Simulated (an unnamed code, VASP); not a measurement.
# One calculation of Cr, two programs

Contents of INCAR:

```
SYSTEM = Cr
PREC     = Accurate       ! precision mode
ENCUT    = 500            ! plane-wave cutoff, eV
EDIFF    = 1E-6           ! SCF threshold, eV
ISMEAR   = 0              ! smearing method
SIGMA    = 0.1            ! smearing width, eV
LREAL    = .False.        ! projectors in reciprocal space
LASPH    = .True.         ! aspherical terms in the spheres
NELM     = 120            ! most SCF steps
ALGO     = Normal         ! electronic algorithm
ISIF     = 2              ! what is computed and relaxed
LWAVE    = .False.        ! write WAVECAR
LCHARG   = .False.        ! write CHGCAR
GGA      = CA             ! functional
NBANDS   = 12             ! bands
GGA_COMPAT= .False.
```

The input KPOINTS:

```
regular mesh
0
Gamma
  16 16 16
  0 0 0
```

Contents of POSCAR:

```
Cr
1.0
   -1.3942485114      1.3942485114      1.3942485114
    1.3942485114     -1.3942485114      1.3942485114
    1.3942485114      1.3942485114     -1.3942485114
Cr
1
Direct
    0.0000000000      0.0000000000      0.0000000000
```

Input for the unnamed code:

```yaml
crystal:
  lattice:
    - [-1.3942485114, 1.3942485114, 1.3942485114]
    - [1.3942485114, -1.3942485114, 1.3942485114]
    - [1.3942485114, 1.3942485114, -1.3942485114]
  atoms:
    - { symbol: Cr, position: [0.0, 0.0, 0.0] }
hamiltonian:
  xc: lda
  pseudopotentials:
    kind: paw
    paw:
      Cr: "pseudopotentials/Cr.paw"
basis:
  ecutwfc: 420
  fft_grid_basis: typed
kpoints:
  mp_grid: { grid: [16, 16, 16], shift: [0, 0, 0] }
magnetization:
  spin_polarized: false
scf:
  occupations: { method: gaussian, width: 0.1 }
  lower_state_search: "off"
output:
  stress: true
```

Alike in both runs: task single point; functional LDA; k mesh 16 × 16 × 16; occupations gaussian, width 0.1 eV; no spin polarisation.

```csv
,VASP,unnamed code
version,VASP 6.6.1,unnamed code
potentials or method,"VASP PAW LDA potentials, release 64 (Cr_pv), cutoff 500 eV","plane waves (420 eV) with PAW, scalar-relativistic"
valence electrons in the cell,12,14
```

VASP gave:

- pressure (GPa): -0.1

Question: What did the unnamed code give for the same quantities?

Answer: Pressure (GPa): 0.0.

LDA's correlation is that of Perdew and Zunger in VASP and of Perdew and Wang (1992) in the unnamed code. VASP's potentials hold 12 valence electrons a cell and the unnamed code's 14, so a difference there can come from the potentials and not from the codes.

Time and hardware:

|  | unnamed code | VASP |
| --- | --- | --- |
| wall time | 0.82 s | not given |
| run on | 2 threads | 1 core |
| processor | Arm Neoverse V1 | Intel Xeon 8259CL |
| launch command | `dft run input.yaml --threads 2 --pin off --max-ram 5120MiB --backend cpu --events-out ev --progress --plain --runs-dir out` | `mpirun -np 1 vasp_std > vasp.out` |

Each time is that of a single run on a shared host, so it is rough. A run may also have computed things that aren't shown. The unnamed code was a development build. These times show the scale of the cost.
